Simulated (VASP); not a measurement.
# Cd16S15 (a cell with a defect) in VASP: further runs

Runs on Cd16S15 (a cell with a defect). Level: PBE. Tasks: single point.

Program: VASP 6.6.1. These are calculated values, not measurements. Logs are shortened: lines on timing, memory, paths and dates and some standing lists are left out, and cuts for length are marked.

### 1 The cell of the first run

The cell holds a defect, 31 atoms: a = 8.328 Å, b = 8.328 Å, c = 13.535 Å, α = 90.00°, β = 90.00°, γ = 120.00°.

### 2 Single point, PBE

Input file INCAR:

```
SYSTEM = Cd16S15
ALGO     = Normal         ! electronic algorithm
EDIFF    = 1E-6           ! SCF threshold, eV
ENCUT    = 400            ! plane-wave cutoff, eV
GGA      = PE             ! functional
GGA_COMPAT= .False.      
ISIF     = 2              ! what is computed and relaxed
ISMEAR   = -1             ! smearing method
LASPH    = .True.         ! aspherical terms in the spheres
LCHARG   = .False.        ! write CHGCAR
LREAL    = Auto         
LWAVE    = .False.        ! write WAVECAR
NBANDS   = 162            ! bands
NELM     = 120            ! most SCF steps
PREC     = Accurate       ! precision mode
SIGMA    = 0.01           ! smearing width, eV
```

Input file KPOINTS:

```
k-points
0
Gamma
  1 1 1
  0 0 0
```

Input file POSCAR:

```
Cd16S15
1.0
    8.3277842455     -0.0000000618      0.0000000000
   -4.1638920693      7.2120727447      0.0000000000
    0.0000000000      0.0000000000     13.5350132800
Cd S
16 15
Direct
    0.3376403875      0.1692925279      0.2497437144
    0.1687121220      0.3378124270      0.0100896615
    0.3243247582      0.1627463306      0.7490016672
    0.1789429745      0.3575729396      0.4884385129
    0.3334873299      0.6671914750      0.2934465525
    0.1687836944      0.8320542464      0.0101369277
    0.3334651170      0.6673151590      0.7524342342
    0.1780398069      0.8220922777      0.4885312339
    0.8314117888      0.1695085250      0.2497834346
    0.6667735852      0.3339211248     -0.0096766233
    0.8381519731      0.1628095048      0.7489986978
    0.6667866684      0.3339136276      0.5090875979
    0.8312950965      0.6629576008      0.2497340094
    0.6628989441      0.8319906271      0.0101257112
    0.8380518680      0.6765648433      0.7490607456
    0.6436834377      0.8226822676      0.4884849782
    0.3357008498      0.1681730007      0.4367105954
    0.1736183745      0.3475123309      0.1972626122
    0.3245048802      0.1628364113      0.9361467362
    0.1696251084      0.3395278249      0.6763146012
    0.1735287733      0.8270159111      0.1973297800
    0.3334733453      0.6673052897      0.9376297296
    0.1695268844      0.8312333487      0.6763783728
    0.8326940547      0.1687350509      0.4367465627
    0.6667151926      0.3338775138      0.1764925261
    0.8378811746      0.1627678806      0.9361540980
    0.6668615352      0.3340536799      0.6946682367
    0.8320213887      0.6649823713      0.4367028838
    0.6533140560      0.8272630813      0.1973317612
    0.8379675021      0.6762183291      0.9362126717
    0.6613270697      0.8312905553      0.6763624428
```

Potentials or basis: VASP PAW PBE potentials, release 64 (Cd, S).

On the command line:

```console
cat potpaw_PBE.64/Cd/POTCAR potpaw_PBE.64/S/POTCAR > POTCAR
mpirun -np 1 vasp_gam > vasp.out
```

OUTCAR:

```text
SYSTEM = Cd16S15
   EDIFF = 1E-6
   ENCUT = 400
   GGA = PE
   ISIF = 2
   ISMEAR = -1
   LASPH = .True.
   LREAL = Auto
   NELM = 120
   PREC = Accurate

 ion  position               nearest neighbor table
   1  0.338  0.169  0.250-  17 2.53  21 2.57  18 2.57  25 2.57
   2  0.169  0.338  0.010-  18 2.53  22 2.57  19 2.59  26 2.59
   3  0.324  0.163  0.749-  19 2.53  27 2.58  23 2.59  20 2.59
   4  0.179  0.358  0.488-  20 2.55  17 2.60  24 2.60   5 3.46
   5  0.333  0.667  0.293-  18 2.65  21 2.65  29 2.65   4 3.46  16 3.46   8 3.46
   6  0.169  0.832  0.010-  21 2.53  22 2.57  30 2.59  19 2.59
   7  0.333  0.667  0.752-  22 2.51  20 2.58  23 2.58  31 2.58
   8  0.178  0.822  0.489-  23 2.55  28 2.60  17 2.60   5 3.46
   9  0.831  0.170  0.250-  24 2.53  18 2.57  29 2.57  25 2.57
  10  0.667  0.334  0.990-  25 2.52  26 2.57  30 2.58  19 2.58
  11  0.838  0.163  0.749-  26 2.53  27 2.58  20 2.59  31 2.59
[... 18 lines left out ...]
  30  0.838  0.676  0.936-  15 2.53  10 2.58   6 2.59  14 2.59
  31  0.661  0.831  0.676-  16 2.55   7 2.58  15 2.59  11 2.59

  LATTYP: Found a hexagonal cell.
 ALAT       =     8.3277842455
 C/A-ratio  =     1.6252838547

  Lattice vectors:

 A1 = (   8.3277842455,  -0.0000000618,   0.0000000000)
 A2 = (  -4.1638920693,   7.2120727447,   0.0000000000)
 A3 = (   0.0000000000,   0.0000000000,  13.5350132800)

Analysis of symmetry for initial positions (statically):
=====================================================================
 Subroutine PRICEL returns:
 Original cell was already a primitive cell.

 Routine SETGRP: Setting up the symmetry group for a
 hexagonal supercell.

 Subroutine GETGRP returns: Found  1 space group operations
 (whereof  1 operations were pure point group operations)
 out of a pool of 24 trial point group operations.

The static configuration has the point symmetry C_1 .

Analysis of symmetry for dynamics (positions and initial velocities):
=====================================================================
 Subroutine PRICEL returns:
 Original cell was already a primitive cell.

 Routine SETGRP: Setting up the symmetry group for a
 hexagonal supercell.

 Subroutine GETGRP returns: Found  1 space group operations
 (whereof  1 operations were pure point group operations)
 out of a pool of 24 trial point group operations.

The dynamic configuration has the point symmetry C_1 .

 Subroutine INISYM returns: Found  1 space group operations
 (whereof  1 operations are pure point group operations),
 and found     1 'primitive' translations

----------------------------------------------------------------------------------------

                                     Primitive cell

  volume of cell :     812.9208

  direct lattice vectors                    reciprocal lattice vectors
     8.327784246 -0.000000062  0.000000000     0.120079961  0.069328196  0.000000000
    -4.163892069  7.212072745  0.000000000     0.000000001  0.138656395  0.000000000
     0.000000000  0.000000000 13.535013280     0.000000000  0.000000000  0.073882454

  length of vectors
     8.327784246  8.327784246 13.535013280     0.138656395  0.138656395  0.073882454

  position of ions in fractional coordinates (direct lattice)
     0.337640388  0.169292528  0.249743714
     0.168712122  0.337812427  0.010089661
     0.324324758  0.162746331  0.749001667
     0.178942975  0.357572940  0.488438513
     0.333487330  0.667191475  0.293446553
     0.168783694  0.832054246  0.010136928
[... 23 lines left out ...]
     0.837967502  0.676218329  0.936212672
     0.661327070  0.831290555  0.676362443

  ion indices of the primitive-cell ions
   primitive index   ion index
                 1           1
                 2           2
                 3           3
                 4           4
                 5           5
                 6           6
[... 23 lines left out ...]
                30          30
                31          31

----------------------------------------------------------------------------------------

 KPOINTS: k-points

Automatic generation of k-mesh.
 Grid dimensions read from file:
 generate k-points for:    1    1    1

 Generating k-lattice:

  Cartesian coordinates                     Fractional coordinates (reciprocal lattice)
     0.120079961  0.069328196  0.000000000     1.000000000  0.000000000  0.000000000
     0.000000001  0.138656395  0.000000000     0.000000000  1.000000000  0.000000000
     0.000000000  0.000000000  0.073882454     0.000000000  0.000000000  1.000000000

  Length of vectors
     0.138656395  0.138656395  0.073882454

  Shift w.r.t. Gamma in fractional coordinates (k-lattice)
     0.000000000  0.000000000  0.000000000

 Subroutine IBZKPT returns following result:
 ===========================================

 Found      1 irreducible k-points:

 Following reciprocal coordinates:
            Coordinates               Weight
  0.000000  0.000000  0.000000      1.000000
   k-points           NKPTS =      1   k-points in BZ     NKDIM =      1   number of bands    NBANDS=    162
   number of dos      NEDOS =    301   number of ions     NIONS =     31
   total plane-waves  NPLWV = 262440
   dimension x,y,z NGX =    54 NGY =   54 NGZ =   90
   dimension x,y,z NGXF=   108 NGYF=  108 NGZF=  180
   ions per type =              16  15
   NGX,Y,Z   is equivalent  to a cutoff of  10.78, 10.78, 11.05 a.u.
   NGXF,Y,Z  is equivalent  to a cutoff of  21.56, 21.56, 22.11 a.u.
 SYSTEM =  Cd16S15
   PREC   = accura    normal or accurate (medium, high low for compatibility)
   ISTART =      0    job   : 0-new  1-cont  2-samecut
   ICHARG =      2    charge: 1-file 2-atom 10-const
   ISPIN  =      1    spin polarized calculation?
   LNONCOLLINEAR =      F non collinear calculations
   LSORBIT =      F    spin-orbit coupling
   LASPH  =      T    aspherical Exc in radial PAW
   ENCUT  =  400.0 eV  29.40 Ry    5.42 a.u.  13.58 13.58 22.07*2*pi/ulx,y,z
   NELM   =    120;   NELMIN=  2; NELMDL= -5     # of ELM steps
   EDIFF  = 0.1E-05   stopping-criterion for ELM
   LREAL  =      T    real-space projection
   EDIFFG = 0.1E-04   stopping-criterion for IOM
   NSW    =      0    number of steps for IOM
   IBRION =     -1    ionic relax: 0-MD 1-quasi-New 2-CG
   NFREE  =      0    steps in history (QN), initial steepest desc. (CG)
   ISIF   =      2    stress and relaxation
   ISYM   =      2    0-nonsym 1-usesym 2-fastsym
   POTIM  = 0.5000    time-step for ionic-motion
   TEBEG  =    0.0;   TEEND  =   0.0 temperature during run
   PSTRESS=    0.0 pullay stress
   NELECT =     282.0000    total number of electrons
   NUPDOWN=      -1.0000    fix difference up-down
   EMIN   =  10.00;   EMAX   =-10.00  energy-range for DOS
   EFERMI =   0.00;   METHOD = LEGACY
   ISMEAR =    -1;   SIGMA  =   0.01  broadening in eV -4-tet -1-fermi 0-gaus
   EFERMI_NEDOS =   21; number of points for ismear=-14 and -15
   IALGO  =     38    algorithm
   IMIX   =      4    mixing-type and parameters
     AMIX     =   0.40;   BMIX     =  1.00
     AMIX_MAG =   1.60;   BMIX_MAG =  1.00
  volume/ion in A,a.u.               =      26.22       176.96
  Fermi-wavevector in a.u.,A,eV,Ry     =   1.150293  2.173738 18.002873  1.323174
  Thomas-Fermi vector in A             =   2.286958
   LORBIT       =      0    0 simple, 1 ext, 2 COOP (PROOUT), +10 PAW based schemes
   GGA     = PE    functional components
   LHFCALC =     F    Hartree Fock is set to
   AEXX    =    0.0000 exact exchange contribution
   IVDW    =     0    specifies the selected vdW correction
   LEPSILON=     F    determine dielectric tensor
   LRPA    =     F    only Hartree local field effects (RPA)
 non-spin polarized calculation
  energy-cutoff  :      400.00
  volume of cell :      812.92
 maximum number of plane-waves:      7370
 NGX is ok and might be reduce to    54

 number of electron     282.0000039 magnetization

 Free energy of the ion-electron system (eV)
  ---------------------------------------------------
  ext. energy  EPLUGINS =         0.00000000
  ---------------------------------------------------
  free energy    TOTEN  =       -86.60014813 eV

  energy without entropy =      -86.60014813  energy(sigma->0) =      -86.60014813

 E-fermi :   1.2840     XC(G=0):  -8.8982

 val. band max:        1.0182832462   @ k =   0.0000   0.0000   0.0000
 cond. band min:       2.6445012751   @ k =   0.0000   0.0000   0.0000
 fundamental gap:      1.6262180289
 Fermi energy:         1.2839861743

 k-point     1 :       0.0000    0.0000    0.0000
  band No.  band energies     occupation
      1     -11.0821      2.00000
      2     -10.8811      2.00000
      3     -10.8270      2.00000
      4     -10.7928      2.00000
      5     -10.7919      2.00000
      6     -10.6523      2.00000
[... 145 lines left out ...]
    152       4.3980      0.00000
    153       4.5355      0.00000
 [bands above 153 left out]

------------------------ aborting loop because EDIFF is reached ----------------------------------------

  FORCE on cell =-STRESS in cart. coord.  units (eV):
  Direction    XX          YY          ZZ          XY          YZ          ZX
  --------------------------------------------------------------------------------------
  -------------------------------------------------------------------------------------
  Total        7.2340710      7.2286892     -2.2327257     -0.0017349      0.0049881     -0.0028419
  in kB       14.2575566     14.2469496     -4.4004562     -0.0034194      0.0098310     -0.0056011
  external PRESSURE =       8.0346833 kB  Pullay stress =       0.0000000 kB

 VOLUME and BASIS-vectors are now :
 -----------------------------------------------------------------------------
  energy-cutoff  :      400.00
  volume of cell :      812.92
      direct lattice vectors                 reciprocal lattice vectors
     8.327784246 -0.000000062  0.000000000     0.120079961  0.069328196  0.000000000
    -4.163892069  7.212072745  0.000000000     0.000000001  0.138656395  0.000000000
     0.000000000  0.000000000 13.535013280     0.000000000  0.000000000  0.073882454

 POSITION                                       TOTAL-FORCE (eV/Angst)
 -----------------------------------------------------------------------------------
      2.10688      1.22095      3.38028        -0.004978     -0.003457     -0.007129
     -0.00162      2.43633      0.13656        -0.001257      0.002517      0.001534
      2.02325      1.17374     10.13775        -0.003972     -0.001089      0.000688
      0.00130      2.57884      6.61102        -0.002331      0.023348     -0.013838
     -0.00090      4.81183      3.97180         0.000817      0.000300      0.036844
     -2.05899      6.00084      0.13720         0.003249     -0.002221      0.002373
[... 23 lines left out ...]
      4.16271      4.87694     12.67165        -0.001246      0.004507      0.000584
      2.04599      5.99533      9.15457        -0.000686      0.000874     -0.009039
 -----------------------------------------------------------------------------------
    total drift:                               -0.001396      0.001448      0.005845

  FREE ENERGIE OF THE ION-ELECTRON SYSTEM (eV)
  ---------------------------------------------------
  free  energy   TOTEN  =       -86.6001481323 eV

  energy  without entropy=      -86.6001481323  energy(sigma->0) =      -86.60014813
```

Wall time 3.8 min (1 thread of Intel Xeon 8481C, shared host); peak memory 0.53 GiB.

What came out:

```yaml
Free_energy: -86.6001 eV
Pressure: 0.8 GPa
Largest_force: 0.037 eV/Å
Band_gap_on_the_k_mesh: 1.63 eV
```

Forces in eV/Å, atoms in the order of the input:
```
Cd  -0.005 -0.003 -0.007
Cd  -0.001  0.003  0.002
Cd  -0.004 -0.001  0.001
Cd  -0.002  0.023 -0.014
Cd   0.001  0.000  0.037
Cd   0.003 -0.002  0.002
Cd   0.000  0.001  0.010
Cd   0.020 -0.009 -0.015
Cd   0.004 -0.003 -0.008
Cd   0.001 -0.001 -0.005
Cd   0.004 -0.003  0.001
Cd   0.000 -0.002 -0.004
Cd  -0.001  0.007 -0.008
Cd  -0.002 -0.001  0.004
Cd   0.000  0.004  0.000
Cd  -0.020 -0.013 -0.012
S    0.003  0.003  0.008
S    0.001  0.009  0.006
S   -0.003 -0.003  0.001
S    0.001  0.000 -0.009
S    0.009 -0.004  0.004
S    0.000  0.000 -0.005
S   -0.001 -0.001 -0.008
S   -0.004  0.002  0.008
S    0.000  0.000  0.001
S    0.005 -0.001  0.001
S   -0.001  0.000  0.006
S    0.003 -0.004  0.008
S   -0.010 -0.006  0.004
S   -0.001  0.005  0.001
S   -0.001  0.001 -0.009
```

Caveat: the k points lie up to 0.87 Å⁻¹ apart, too coarse for converged energies, forces and pressures.

### 3 Single point, PBE

Input file INCAR:

```
PREC = Accurate ; ENCUT = 400
EDIFF = 1E-6 ; ISMEAR = -1
SIGMA = 0.01 ; LREAL = Auto
LASPH = T ; NELM = 120
ALGO = Normal ; ISIF = 2
LWAVE = F ; LCHARG = F
GGA = PE ; NBANDS = 162
GGA_COMPAT = F
```

Input file KPOINTS:

```
regular mesh
0
Gamma
  1 1 1
```

Input file POSCAR:

```
Cd16S15
1.0
    8.3277842500     -0.0000000600      0.0000000000
   -4.1638920700      7.2120727400      0.0000000000
    0.0000000000      0.0000000000     13.5350132800
Cd S
16 15
Direct
    0.3213517748      0.1805453253      0.2359393326
    0.1666122879      0.3332935061      0.0411154380
    0.3318095401      0.1693264979      0.7579925330
    0.1670327930      0.3345014806      0.5006563244
    0.3231066135      0.6466827482      0.2369759773
    0.1625084837      0.8315476321     -0.0024754316
    0.3315266403      0.6634651635      0.7580669326
    0.1762954032      0.8396841281      0.4968273662
    0.8579516285      0.1801658273      0.2361550694
    0.6690357771      0.3383304811     -0.0022442534
    0.8371441763      0.1693387039      0.7580011772
    0.6623523354      0.3253625032      0.4965109277
    0.8338256193      0.6680497027      0.2567526849
    0.6686857013      0.8316563430     -0.0025126684
    0.8335019569      0.6673113574      0.7380676172
    0.6628460872      0.8395561523      0.4969126266
    0.3308148380      0.1709834418      0.4238125136
    0.3310437376      0.6625634810      0.4245953721
    0.3269378304      0.1738428140      0.9450951939
    0.1667912521      0.3339646031      0.6856339782
    0.1648383520      0.8337903993      0.1844621020
    0.3264186007      0.6532041744      0.9452216806
    0.1757773569      0.8385526919      0.6839119259
    0.8395698097      0.1709110674      0.4239715825
    0.6682089790      0.3370032621      0.1846587032
    0.8467903314      0.1739771763      0.9451325045
    0.6624302618      0.3252476957      0.6836334630
    0.8338037827      0.6680732743      0.4423154877
    0.6684557172      0.8337074870      0.1844313669
    0.8334582486      0.6673382568      0.9243316383
    0.6624017588      0.8385195571      0.6839878032
```

Potentials or basis: VASP PAW PBE potentials, release 64 (Cd, S).

On the command line:

```console
cat potpaw_PBE.64/Cd/POTCAR potpaw_PBE.64/S/POTCAR > POTCAR
mpirun -np 1 vasp_gam > vasp.out
```

Wall time 5.7 min (1 thread of Intel Xeon 8481C, shared host); peak memory 0.55 GiB.

It converged, with:

| Quantity | Value |
| --- | --- |
| Free energy | -86.5999 eV |
| Pressure | 0.8 GPa |
| Largest force | 0.035 eV/Å |
| Band gap on the k mesh | 1.63 eV |

Forces in eV/Å, atoms in the order of the input:
```
Cd  -0.015  0.009 -0.018
Cd   0.000  0.000  0.035
Cd  -0.002  0.001 -0.003
Cd   0.000  0.001 -0.008
Cd   0.000 -0.023 -0.018
Cd   0.002  0.003 -0.008
Cd   0.000  0.000 -0.005
Cd   0.005  0.001 -0.008
Cd   0.016  0.010 -0.020
Cd   0.000 -0.002 -0.009
Cd   0.002  0.001 -0.002
Cd   0.001 -0.003 -0.008
Cd   0.000  0.000 -0.001
Cd  -0.002  0.003 -0.008
Cd   0.000  0.001  0.002
Cd  -0.004  0.002 -0.008
S    0.002 -0.002  0.000
S    0.000  0.003  0.002
S   -0.011  0.006  0.004
S    0.000  0.000  0.009
S    0.002  0.004  0.011
S    0.000 -0.009  0.004
S    0.008  0.005  0.010
S   -0.003 -0.003  0.000
S   -0.001 -0.008  0.010
S    0.010  0.005  0.003
S    0.000 -0.010  0.008
S    0.000 -0.001  0.012
S   -0.002  0.004  0.011
S    0.000 -0.001 -0.009
S   -0.009  0.005  0.010
```

Stress tensor (GPa, compression positive):
```
 1.41  0.00  0.00
 0.00  1.42  0.01
 0.00  0.01 -0.42
```

Levels at points of the mesh, in eV from the valence-band top:
```tsv
k point	band 138	band 139	band 140	band 141	band 142	band 143	band 144	band 145
(0.00, 0.00, 0.00)	-0.30	-0.29	0.00	0.00	1.63	2.20	2.84	2.90
```

Caveat: the k points lie up to 0.87 Å⁻¹ apart, too coarse for converged energies, forces and pressures.
